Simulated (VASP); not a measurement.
# TiO2 (P4_2/mnm) in VASP: single point with PBE

Aim: the single point of TiO2 with PBE.

Program: VASP 6.6.1. These are calculated values, not measurements. Logs are shortened: lines on timing, memory, paths and dates and some standing lists are left out, and cuts for length are marked.

### 1 The cell of the first run

The structure is tetragonal, space group P4_2/mnm (No. 136). Conventional cell: a = 4.594 Å, b = 4.594 Å, c = 2.959 Å, α = 90.00°, β = 90.00°, γ = 90.00°. Within 2.6 Å of Ti (site symmetry mmm) lie 6 O at 1.94 to 1.99 Å. Within 2.6 Å of O (site symmetry m2m) lie 3 Ti at 1.94 to 1.99 Å and 1 O at 2.52 Å.

### 2 Single point, PBE, collinear spin

Contents of INCAR:

```
  PREC = Accurate
  ENCUT = 520
  EDIFF = 1E-6
  ISMEAR = -1
  SIGMA = 0.05
  LREAL = False
  LASPH = True
  NELM = 150
  ALGO = Normal
  ISIF = 2
  LWAVE = False
  LCHARG = False
  ISPIN = 2
  MAGMOM = 1 1 0 0 0 0
  LORBIT = 11
  LMAXMIX = 4
  GGA = PE
  NBANDS = 37
```

Contents of KPOINTS:

```
regular mesh
0
Gamma
  4 4 6
```

Contents of POSCAR:

```
TiO2
1.0
    4.5940000000      0.0000000000      0.0000000000
    0.0000000000      4.5940000000      0.0000000000
    0.0000000000      0.0000000000      2.9590000000
Ti O
2 4
Direct
    0.0000000000      0.0000000000      0.0000000000
    0.5000000000      0.5000000000      0.5000000000
    0.3060000000      0.3060000000      0.0000000000
    0.1940000000      0.8060000000      0.5000000000
    0.6940000000      0.6940000000      0.0000000000
    0.8060000000      0.1940000000      0.5000000000
```

Potentials or basis: VASP PAW PBE potentials, release 64 (Ti_sv, O).

Command:

```console
$ cat potpaw_PBE.64/Ti_sv/POTCAR potpaw_PBE.64/O/POTCAR > POTCAR
$ mpirun -np 1 vasp_std > vasp.out
```

OUTCAR:

```text
PREC = Accurate
   ENCUT = 520
   EDIFF = 1E-6
   ISMEAR = -1
   LREAL = False
   LASPH = True
   NELM = 150
   ISIF = 2
   ISPIN = 2
   LORBIT = 11
   GGA = PE

 ion  position               nearest neighbor table
   1  0.000  0.000  0.000-   4 1.94   6 1.94   4 1.94   6 1.94   5 1.99   3 1.99
   2  0.500  0.500  0.500-   3 1.94   5 1.94   3 1.94   5 1.94   4 1.99   6 1.99
   3  0.306  0.306  0.000-   2 1.94   2 1.94   1 1.99
   4  0.194  0.806  0.500-   1 1.94   1 1.94   2 1.99
   5  0.694  0.694  0.000-   2 1.94   2 1.94   1 1.99
   6  0.806  0.194  0.500-   1 1.94   1 1.94   2 1.99

  LATTYP: Found a simple tetragonal cell.
 ALAT       =     4.5940000000
 C/A-ratio  =     0.6441010013

  Lattice vectors:

 A1 = (   4.5940000000,   0.0000000000,   0.0000000000)
 A2 = (   0.0000000000,   4.5940000000,   0.0000000000)
 A3 = (   0.0000000000,   0.0000000000,   2.9590000000)

Analysis of symmetry for initial positions (statically):
=====================================================================
 Subroutine PRICEL returns:
 Original cell was already a primitive cell.

 Routine SETGRP: Setting up the symmetry group for a
 simple tetragonal supercell.

 Subroutine GETGRP returns: Found 16 space group operations
 (whereof  8 operations were pure point group operations)
 out of a pool of 16 trial point group operations.

The static configuration has the point symmetry D_2h.
 The point group associated with its full space group is D_4h.

Analysis of symmetry for dynamics (positions and initial velocities):
=====================================================================
 Subroutine PRICEL returns:
 Original cell was already a primitive cell.

 Routine SETGRP: Setting up the symmetry group for a
 simple tetragonal supercell.

 Subroutine GETGRP returns: Found 16 space group operations
 (whereof  8 operations were pure point group operations)
 out of a pool of 16 trial point group operations.

The dynamic configuration has the point symmetry D_2h.
 The point group associated with its full space group is D_4h.

Analysis of structural, dynamic, and magnetic symmetry:
=====================================================================
 Subroutine PRICEL returns:
 Original cell was already a primitive cell.

 Routine SETGRP: Setting up the symmetry group for a
 simple tetragonal supercell.

 Subroutine GETGRP returns: Found 16 space group operations
 (whereof  8 operations were pure point group operations)
 out of a pool of 16 trial point group operations.

The overall configuration has the point symmetry D_2h.
 The point group associated with its full space group is D_4h.

 Subroutine INISYM returns: Found 16 space group operations
 (whereof  8 operations are pure point group operations),
 and found     1 'primitive' translations

----------------------------------------------------------------------------------------

                                     Primitive cell

  volume of cell :      62.4492

  direct lattice vectors                    reciprocal lattice vectors
     4.594000000  0.000000000  0.000000000     0.217675229  0.000000000  0.000000000
     0.000000000  4.594000000  0.000000000     0.000000000  0.217675229  0.000000000
     0.000000000  0.000000000  2.959000000     0.000000000  0.000000000  0.337952011

  length of vectors
     4.594000000  4.594000000  2.959000000     0.217675229  0.217675229  0.337952011

  position of ions in fractional coordinates (direct lattice)
     0.000000000  0.000000000  0.000000000
     0.500000000  0.500000000  0.500000000
     0.306000000  0.306000000  0.000000000
     0.194000000  0.806000000  0.500000000
     0.694000000  0.694000000  0.000000000
     0.806000000  0.194000000  0.500000000

  ion indices of the primitive-cell ions
   primitive index   ion index
                 1           1
                 2           2
                 3           3
[... 31 lines left out ...]
            Coordinates               Weight
  0.000000  0.000000  0.000000      1.000000
  0.250000  0.000000  0.000000      4.000000
  0.500000  0.000000  0.000000      2.000000
  0.250000  0.250000  0.000000      4.000000
  0.500000  0.250000  0.000000      4.000000
  0.500000  0.500000  0.000000      1.000000
[... 16 lines left out ...]
  0.500000  0.250000  0.500000      4.000000
  0.500000  0.500000  0.500000      1.000000
   k-points           NKPTS =     24   k-points in BZ     NKDIM =     24   number of bands    NBANDS=     37
   number of dos      NEDOS =    301   number of ions     NIONS =      6
   total plane-waves  NPLWV =  31104
   dimension x,y,z NGX =    36 NGY =   36 NGZ =   24
   dimension x,y,z NGXF=    72 NGYF=   72 NGZF=   48
   ions per type =               2   4
   NGX,Y,Z   is equivalent  to a cutoff of  13.03, 13.03, 13.48 a.u.
   NGXF,Y,Z  is equivalent  to a cutoff of  26.06, 26.06, 26.97 a.u.
 SYSTEM =  unknown system
   PREC   = accura    normal or accurate (medium, high low for compatibility)
   ISTART =      0    job   : 0-new  1-cont  2-samecut
   ICHARG =      2    charge: 1-file 2-atom 10-const
   ISPIN  =      2    spin polarized calculation?
   LNONCOLLINEAR =      F non collinear calculations
   LSORBIT =      F    spin-orbit coupling
   LASPH  =      T    aspherical Exc in radial PAW
   ENCUT  =  520.0 eV  38.22 Ry    6.18 a.u.   8.54  8.54  5.50*2*pi/ulx,y,z
   NELM   =    150;   NELMIN=  2; NELMDL= -5     # of ELM steps
   EDIFF  = 0.1E-05   stopping-criterion for ELM
   LREAL  =      F    real-space projection
   EDIFFG = 0.1E-04   stopping-criterion for IOM
   NSW    =      0    number of steps for IOM
   IBRION =     -1    ionic relax: 0-MD 1-quasi-New 2-CG
   NFREE  =      0    steps in history (QN), initial steepest desc. (CG)
   ISIF   =      2    stress and relaxation
   ISYM   =      2    0-nonsym 1-usesym 2-fastsym
   POTIM  = 0.5000    time-step for ionic-motion
   TEBEG  =    0.0;   TEEND  =   0.0 temperature during run
   PSTRESS=    0.0 pullay stress
   NELECT =      48.0000    total number of electrons
   NUPDOWN=      -1.0000    fix difference up-down
   EMIN   =  10.00;   EMAX   =-10.00  energy-range for DOS
   EFERMI =   0.00;   METHOD = LEGACY
   ISMEAR =    -1;   SIGMA  =   0.05  broadening in eV -4-tet -1-fermi 0-gaus
   EFERMI_NEDOS =   21; number of points for ismear=-14 and -15
   IALGO  =     38    algorithm
   IMIX   =      4    mixing-type and parameters
     AMIX     =   0.40;   BMIX     =  1.00
     AMIX_MAG =   1.60;   BMIX_MAG =  1.00
  volume/ion in A,a.u.               =      10.41        70.24
  Fermi-wavevector in a.u.,A,eV,Ry     =   1.499614  2.833860 30.597370  2.248843
  Thomas-Fermi vector in A             =   2.611221
   LORBIT       =     11    0 simple, 1 ext, 2 COOP (PROOUT), +10 PAW based schemes
   GGA     = PE    functional components
   LHFCALC =     F    Hartree Fock is set to
   AEXX    =    0.0000 exact exchange contribution
   IVDW    =     0    specifies the selected vdW correction
   LEPSILON=     F    determine dielectric tensor
   LRPA    =     F    only Hartree local field effects (RPA)
 spin polarized calculation
  energy-cutoff  :      520.00
  volume of cell :       62.45
 maximum number of plane-waves:      1720
 NGX is ok and might be reduce to    36

 number of electron      48.0000022 magnetization       0.0000133

 number of electron      48.0000022 magnetization      -0.0000103

 Free energy of the ion-electron system (eV)
  ---------------------------------------------------
  ext. energy  EPLUGINS =         0.00000000
  ---------------------------------------------------
  free energy    TOTEN  =       -53.63926170 eV

  energy without entropy =      -53.63926170  energy(sigma->0) =      -53.63926170

 E-fermi :   5.7409     XC(G=0): -11.4081

 val. band max:        4.8255129922   @ k =   0.0000   0.0000   0.0000
 cond. band min:       6.7337756468   @ k =   0.0000   0.0000   0.0000
 fundamental gap:      1.9082626546
 Fermi energy:         5.7408618495

 spin component 1

 k-point     1 :       0.0000    0.0000    0.0000
  band No.  band energies     occupation
      1     -52.0645      1.00000
      2     -52.0474      1.00000
      3     -28.3747      1.00000
      4     -28.3747      1.00000
      5     -28.2071      1.00000
      6     -28.2071      1.00000
[... 925 lines left out ...]
     35      16.5171      0.00000
     36      16.5171      0.00000
 Fermi energy:         5.7408618495

 spin component 2

 k-point     1 :       0.0000    0.0000    0.0000
  band No.  band energies     occupation
      1     -52.0646      1.00000
      2     -52.0475      1.00000
      3     -28.3747      1.00000
      4     -28.3747      1.00000
      5     -28.2072      1.00000
      6     -28.2072      1.00000
[... 925 lines left out ...]
     35      16.5172      0.00000
     36      16.5172      0.00000
 [bands above 36 left out]

------------------------ aborting loop because EDIFF is reached ----------------------------------------

  FORCE on cell =-STRESS in cart. coord.  units (eV):
  Direction    XX          YY          ZZ          XY          YZ          ZX
  --------------------------------------------------------------------------------------
  -------------------------------------------------------------------------------------
  Total        2.4425104      2.4425104      2.2732143      0.0000000      0.0000000      0.0000000
  in kB       62.6642801     62.6642801     58.3208717      0.0000000      0.0000000      0.0000000
  external PRESSURE =      61.2164773 kB  Pullay stress =       0.0000000 kB

 VOLUME and BASIS-vectors are now :
 -----------------------------------------------------------------------------
  energy-cutoff  :      520.00
  volume of cell :       62.45
      direct lattice vectors                 reciprocal lattice vectors
     4.594000000  0.000000000  0.000000000     0.217675229  0.000000000  0.000000000
     0.000000000  4.594000000  0.000000000     0.000000000  0.217675229  0.000000000
     0.000000000  0.000000000  2.959000000     0.000000000  0.000000000  0.337952011

 POSITION                                       TOTAL-FORCE (eV/Angst)
 -----------------------------------------------------------------------------------
      0.00000      0.00000      0.00000         0.000000      0.000000      0.000000
      2.29700      2.29700      1.47950         0.000000      0.000000      0.000000
      1.40576      1.40576      0.00000        -0.185685     -0.185685      0.000000
      0.89124      3.70276      1.47950         0.185685     -0.185685      0.000000
      3.18824      3.18824      0.00000         0.185685      0.185685      0.000000
      3.70276      0.89124      1.47950        -0.185685      0.185685      0.000000
 -----------------------------------------------------------------------------------
    total drift:                               -0.000000      0.000000      0.000000

  FREE ENERGIE OF THE ION-ELECTRON SYSTEM (eV)
  ---------------------------------------------------
  free  energy   TOTEN  =       -53.6392617007 eV

  energy  without entropy=      -53.6392617001  energy(sigma->0) =      -53.63926170

 total charge

# of ion       s       p       d       tot
------------------------------------------
    1        2.222   6.302   1.718  10.243
    2        2.222   6.302   1.718  10.243
    3        1.573   3.504   0.000   5.077
    4        1.573   3.504   0.000   5.077
    5        1.573   3.504   0.000   5.077
    6        1.573   3.504   0.000   5.077
--------------------------------------------------
tot         10.737  26.620   3.437  40.793

 magnetization (x)

# of ion       s       p       d       tot
------------------------------------------
    1       -0.000   0.000  -0.000  -0.000
    2       -0.000   0.000  -0.000  -0.000
    3       -0.000  -0.000   0.000  -0.000
    4       -0.000  -0.000   0.000  -0.000
    5       -0.000  -0.000   0.000  -0.000
    6       -0.000  -0.000   0.000  -0.000
--------------------------------------------------
tot         -0.000  -0.000  -0.000  -0.000
```

Run time: 46 s. Hardware: 1 thread of Intel Xeon 6975P-C (Granite Rapids), shared host; peak memory 0.24 GiB.

Results:

```
Free energy                                           : -53.6393 eV
Pressure                                              : 6.1 GPa
Largest force                                         : 0.263 eV/Å
Band gap on the k mesh                                : 1.91 eV
Net moment                                            : 0.00 μB per cell
Valence electrons inside the program's atomic spheres : Ti 10.24; O 5.08
```

Forces in eV/Å, atoms in the order of the input:
```
Ti   0.000  0.000  0.000
Ti   0.000  0.000  0.000
O   -0.186 -0.186  0.000
O    0.186 -0.186  0.000
O    0.186  0.186  0.000
O   -0.186  0.186  0.000
```

Stress tensor (GPa, compression positive):
```
6.27 0.00 0.00
0.00 6.27 0.00
0.00 0.00 5.83
```

Caveat: the cell stands under pressure. As with any semilocal functional, this PBE gap is likely too small.
